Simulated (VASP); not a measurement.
# O (P-3m1) in VASP: single point with PBEsol+D4

Aim: the single point of O with PBEsol+D4.

All numbers are computed with VASP 6.6.1; they aren't measurements. Logs are shortened: lines on timing, memory, paths and dates and some standing lists are left out, and cuts for length are marked.

## Step 1: The cell of the first run

The structure is trigonal, space group P-3m1 (No. 164). Conventional cell: a = 3.306 Å, b = 3.306 Å, c = 5.209 Å, α = 90.00°, β = 90.00°, γ = 120.00°. O (site symmetry 3m) has 12 O at 3.20 to 3.31 Å within 4.2 Å.

## Step 2: Single point, PBEsol+D4

The input, INCAR:

```
SYSTEM = O
PREC = Accurate ; ENCUT = 600
EDIFF = 1E-6 ; ISMEAR = -1
SIGMA = 0.1 ; LREAL = .False.
LASPH = .True. ; NELM = 120
ALGO = Normal ; ISIF = 2
LWAVE = .False. ; LCHARG = .False.
GGA = PS ; IVDW = 13
NBANDS = 13 ; GGA_COMPAT = .False.
```

The input, KPOINTS:

```
Automatic mesh
0
Gamma
  6 6 4
  0 0 0
```

The input, POSCAR:

```
O
1.0
    3.3057010000      0.0000000000      0.0000000000
   -1.6528510000      2.8628210000      0.0000000000
    0.0000000000      0.0000000000      5.2091000000
O
2
Direct
    0.3333333333      0.6666666667      0.8827320000
    0.6666666667      0.3333333333      0.3893440000
```

Potentials or basis: VASP PAW PBE potentials, release 64 (O).

Command:

```
$ cat potpaw_PBE.64/O/POTCAR > POTCAR
$ mpirun -np 1 vasp_std > vasp.out
```

OUTCAR:

```text
SYSTEM = O
   PREC = Accurate
   ENCUT = 600
   EDIFF = 1E-6
   ISMEAR = -1
   LREAL = .False.
   LASPH = .True.
   NELM = 120
   ISIF = 2
   GGA = PS
   IVDW = 13

 ion  position               nearest neighbor table
   1  0.333  0.667  0.883-
   2  0.667  0.333  0.389-

  LATTYP: Found a hexagonal cell.
 ALAT       =     3.3057010000
 C/A-ratio  =     1.5757928500

  Lattice vectors:

 A1 = (   3.3057010000,   0.0000000000,   0.0000000000)
 A2 = (  -1.6528510000,   2.8628210000,   0.0000000000)
 A3 = (   0.0000000000,   0.0000000000,   5.2091000000)

Analysis of symmetry for initial positions (statically):
=====================================================================
 Subroutine PRICEL returns:
 Original cell was already a primitive cell.

 Routine SETGRP: Setting up the symmetry group for a
 hexagonal supercell.

 Subroutine GETGRP returns: Found 12 space group operations
 (whereof  6 operations were pure point group operations)
 out of a pool of 24 trial point group operations.

The static configuration has the point symmetry C_3v.
 The point group associated with its full space group is D_3d.

Analysis of symmetry for dynamics (positions and initial velocities):
=====================================================================
 Subroutine PRICEL returns:
 Original cell was already a primitive cell.

 Routine SETGRP: Setting up the symmetry group for a
 hexagonal supercell.

 Subroutine GETGRP returns: Found 12 space group operations
 (whereof  6 operations were pure point group operations)
 out of a pool of 24 trial point group operations.

The dynamic configuration has the point symmetry C_3v.
 The point group associated with its full space group is D_3d.

 Subroutine INISYM returns: Found 12 space group operations
 (whereof  6 operations are pure point group operations),
 and found     1 'primitive' translations

----------------------------------------------------------------------------------------

                                     Primitive cell

  volume of cell :      49.2970

  direct lattice vectors                    reciprocal lattice vectors
     3.305701000  0.000000000  0.000000000     0.302507698  0.174652956  0.000000000
    -1.652851000  2.862821000  0.000000000     0.000000000  0.349305807  0.000000000
     0.000000000  0.000000000  5.209100000     0.000000000  0.000000000  0.191971742

  length of vectors
     3.305701000  3.305701212  5.209100000     0.349305830  0.349305807  0.191971742

  position of ions in fractional coordinates (direct lattice)
     0.333333333  0.666666667  0.882732000
     0.666666667  0.333333333  0.389344000

  ion indices of the primitive-cell ions
   primitive index   ion index
                 1           1
                 2           2

----------------------------------------------------------------------------------------

 KPOINTS: Automatic mesh

Automatic generation of k-mesh.
 Grid dimensions read from file:
 generate k-points for:    6    6    4

 Generating k-lattice:

  Cartesian coordinates                     Fractional coordinates (reciprocal lattice)
     0.050417950  0.029108826  0.000000000     0.166666667  0.000000000  0.000000000
     0.000000000  0.058217635  0.000000000     0.000000000  0.166666667  0.000000000
     0.000000000  0.000000000  0.047992935     0.000000000  0.000000000  0.250000000

  Length of vectors
     0.058217638  0.058217635  0.047992935

  Shift w.r.t. Gamma in fractional coordinates (k-lattice)
     0.000000000  0.000000000  0.000000000

 Subroutine IBZKPT returns following result:
 ===========================================

 Found     24 irreducible k-points:

 Following reciprocal coordinates:
            Coordinates               Weight
  0.000000  0.000000  0.000000      1.000000
  0.166667  0.000000  0.000000      6.000000
  0.333333  0.000000  0.000000      6.000000
  0.500000  0.000000  0.000000      3.000000
  0.166667  0.166667  0.000000      6.000000
  0.333333  0.166667  0.000000     12.000000
[... 16 lines left out ...]
  0.333333  0.166667  0.500000     12.000000
  0.333333  0.333333  0.500000      2.000000
   k-points           NKPTS =     24   k-points in BZ     NKDIM =     24   number of bands    NBANDS=     13
   number of dos      NEDOS =    301   number of ions     NIONS =      2
   total plane-waves  NPLWV =  32928
   dimension x,y,z NGX =    28 NGY =   28 NGZ =   42
   dimension x,y,z NGXF=    56 NGYF=   56 NGZF=   84
   ions per type =               2
   NGX,Y,Z   is equivalent  to a cutoff of  14.08, 14.08, 13.40 a.u.
   NGXF,Y,Z  is equivalent  to a cutoff of  28.16, 28.16, 26.81 a.u.
 SYSTEM =  O
   PREC   = accura    normal or accurate (medium, high low for compatibility)
   ISTART =      0    job   : 0-new  1-cont  2-samecut
   ICHARG =      2    charge: 1-file 2-atom 10-const
   ISPIN  =      1    spin polarized calculation?
   LNONCOLLINEAR =      F non collinear calculations
   LSORBIT =      F    spin-orbit coupling
   LASPH  =      T    aspherical Exc in radial PAW
   ENCUT  =  600.0 eV  44.10 Ry    6.64 a.u.   6.60  6.60 10.40*2*pi/ulx,y,z
   NELM   =    120;   NELMIN=  2; NELMDL= -5     # of ELM steps
   EDIFF  = 0.1E-05   stopping-criterion for ELM
   LREAL  =      F    real-space projection
   EDIFFG = 0.1E-04   stopping-criterion for IOM
   NSW    =      0    number of steps for IOM
   IBRION =     -1    ionic relax: 0-MD 1-quasi-New 2-CG
   NFREE  =      0    steps in history (QN), initial steepest desc. (CG)
   ISIF   =      2    stress and relaxation
   ISYM   =      2    0-nonsym 1-usesym 2-fastsym
   POTIM  = 0.5000    time-step for ionic-motion
   TEBEG  =    0.0;   TEEND  =   0.0 temperature during run
   PSTRESS=    0.0 pullay stress
   NELECT =      12.0000    total number of electrons
   NUPDOWN=      -1.0000    fix difference up-down
   EMIN   =  10.00;   EMAX   =-10.00  energy-range for DOS
   EFERMI =   0.00;   METHOD = LEGACY
   ISMEAR =    -1;   SIGMA  =   0.10  broadening in eV -4-tet -1-fermi 0-gaus
   EFERMI_NEDOS =   21; number of points for ismear=-14 and -15
   IALGO  =     38    algorithm
   IMIX   =      4    mixing-type and parameters
     AMIX     =   0.40;   BMIX     =  1.00
     AMIX_MAG =   1.60;   BMIX_MAG =  1.00
  volume/ion in A,a.u.               =      24.65       166.34
  Fermi-wavevector in a.u.,A,eV,Ry     =   1.022182  1.931645 14.216142  1.044857
  Thomas-Fermi vector in A             =   2.155848
   LORBIT       =      0    0 simple, 1 ext, 2 COOP (PROOUT), +10 PAW based schemes
   GGA     = PS    functional components
   LHFCALC =     F    Hartree Fock is set to
   AEXX    =    0.0000 exact exchange contribution
   IVDW    =    13    specifies the selected vdW correction
   LEPSILON=     F    determine dielectric tensor
   LRPA    =     F    only Hartree local field effects (RPA)
 non-spin polarized calculation
  energy-cutoff  :      600.00
  volume of cell :       49.30
 maximum number of plane-waves:      1677
 NGX is ok and might be reduce to    28
   NGX = 13   NGY = 13   NGZ = 21

 number of electron      11.9999998 magnetization

 Free energy of the ion-electron system (eV)
  ---------------------------------------------------
  ext. energy  EPLUGINS =         0.00000000
  ---------------------------------------------------
  free energy    TOTEN  =        -1.81940889 eV

  energy without entropy =       -1.43440294  energy(sigma->0) =       -1.62690592

 E-fermi :  -6.0302     XC(G=0):  -6.7788

 val. band max:       -6.0337893873   @ k =   0.5000   0.0000   0.0000
 cond. band min:      -6.0216859268   @ k =   0.1667   0.0000   0.0000
 fundamental gap:      0.0121034605
 Fermi energy:        -6.0301688551

 k-point     1 :       0.0000    0.0000    0.0000
  band No.  band energies     occupation
      1     -21.4663      2.00000
      2     -21.1116      2.00000
      3      -7.1880      1.99998
      4      -5.9042      0.44198
      5      -5.9042      0.44198
      6      -5.7406      0.10471
      7      -5.7406      0.10471
      8      -5.6980      0.06966
      9       2.6035      0.00000
     10       7.5235      0.00000
     11       8.0053      0.00000
     12      15.6850      0.00000
     13      15.6850      0.00000

 k-point     2 :       0.1667    0.0000    0.0000
  band No.  band energies     occupation
      1     -21.3997      2.00000
      2     -21.0865      2.00000
      3      -7.0531      1.99993
      4      -6.1810      1.63763
      5      -6.0217      0.95761
      6      -5.9832      0.76951
      7      -5.7631      0.12944
      8      -5.7421      0.10620
      9       3.2948      0.00000
     10       8.1220      0.00000
     11       8.1261      0.00000
     12      12.5277      0.00000
     13      14.8884      0.00000

 k-point     3 :       0.3333    0.0000    0.0000
  band No.  band energies     occupation
      1     -21.2509      2.00000
      2     -21.0478      2.00000
      3      -6.7494      1.99850
      4      -6.7216      1.99801
      5      -6.4714      1.97604
      6      -6.1234      1.43512
      7      -5.8840      0.37631
      8      -5.8222      0.22208
      9       4.9748      0.00000
     10       8.5401      0.00000
     11       9.2312      0.00000
     12       9.7424      0.00000
     13      12.8097      0.00000
[... 305 lines left out ...]
 k-point    23 :       0.3333    0.1667    0.5000
  band No.  band energies     occupation
      1     -21.1055      2.00000
      2     -21.0969      2.00000
      3      -6.9545      1.99981
      4      -6.9458      1.99979
      5      -6.2662      1.82753
      6      -6.2418      1.78490
      7      -5.9247      0.51648
      8      -5.9172      0.48862
      9       7.1913      0.00000
     10       7.2837      0.00000
     11       9.3473      0.00000
     12       9.4136      0.00000
     13      11.8435      0.00000

 k-point    24 :       0.3333    0.3333    0.5000
  band No.  band energies     occupation
      1     -21.0767      2.00000
      2     -21.0767      2.00000
      3      -6.8401      1.99939
      4      -6.8401      1.99939
      5      -6.5436      1.98828
      6      -6.5074      1.98323
      7      -5.8895      0.39338
      8      -5.8895      0.39337
      9       8.1952      0.00000
     10       8.2370      0.00000
     11       9.2606      0.00000
     12       9.2606      0.00000
     13      10.3233      0.00000

------------------------ aborting loop because EDIFF is reached ----------------------------------------

  DFT-D4 for vdW energy calculation

  Edisp (eV):   -0.04194

  FORCE on cell =-STRESS in cart. coord.  units (eV):
  Direction    XX          YY          ZZ          XY          YZ          ZX
  --------------------------------------------------------------------------------------
  -------------------------------------------------------------------------------------
  Total      -2.27704    -2.27704    -2.74600     0.00000     0.00000    -0.00000
  in kB     -74.00489   -74.00489   -89.24639     0.00001     0.00000    -0.00000
  external pressure =      -79.09 kB  Pullay stress =        0.00 kB

 VOLUME and BASIS-vectors are now :
 -----------------------------------------------------------------------------
  energy-cutoff  :      600.00
  volume of cell :       49.30
      direct lattice vectors                 reciprocal lattice vectors
     3.305701000  0.000000000  0.000000000     0.302507698  0.174652956  0.000000000
    -1.652851000  2.862821000  0.000000000     0.000000000  0.349305807  0.000000000
     0.000000000  0.000000000  5.209100000     0.000000000  0.000000000  0.191971742

 POSITION                                       TOTAL-FORCE (eV/Angst)
 -----------------------------------------------------------------------------------
     -0.00000      1.90855      4.59824        -0.000000      0.000000     -0.090036
      1.65285      0.95427      2.02813         0.000000     -0.000000      0.090036
 -----------------------------------------------------------------------------------
    total drift:                                0.000000     -0.000000      0.000004

  FREE ENERGIE OF THE ION-ELECTRON SYSTEM (eV)
  ---------------------------------------------------
  free  energy   TOTEN  =        -1.8613506983 eV

  energy  without entropy=       -1.4763447475  energy(sigma->0) =       -1.66884772
```

It took 31 s on 1 thread of AMD EPYC 7R13, shared host; peak memory 0.13 GiB.

What came out:

```
Free energy                : -1.8614 eV
Pressure                   : -7.9 GPa
Largest force              : 0.090 eV/Å
Band gap on the k mesh     : zero (band 6 reaches -5.74 eV, above the bottom of band 7 at -6.23 eV)
Dispersion energy per atom : -0.021 eV
```

Forces in eV/Å, atoms in the order of the input:
```
O    0.000  0.000 -0.090
O    0.000  0.000  0.090
```

Levels at points of the mesh, in eV from the Fermi level:
```
           k point  band 4  band 5  band 6  band 7  band 8  band 9
(0.00, 0.00, 0.00)    0.13    0.13    0.29    0.29    0.33    8.63
(0.50, 0.00, 0.00)   -0.65   -0.45   -0.16    0.00    0.18   13.01
(0.00, 0.00, 0.50)   -0.45    0.20    0.20    0.21    0.21   10.29
(0.50, 0.00, 0.50)   -1.03   -0.01    0.01    0.02    0.02   13.45
```

Caveat: the k points lie up to 0.37 Å⁻¹ apart; the PAW data sets were made with another functional, which shifts forces and pressure a little; pairwise dispersion overbinds metals, which lowers pressure and volume.
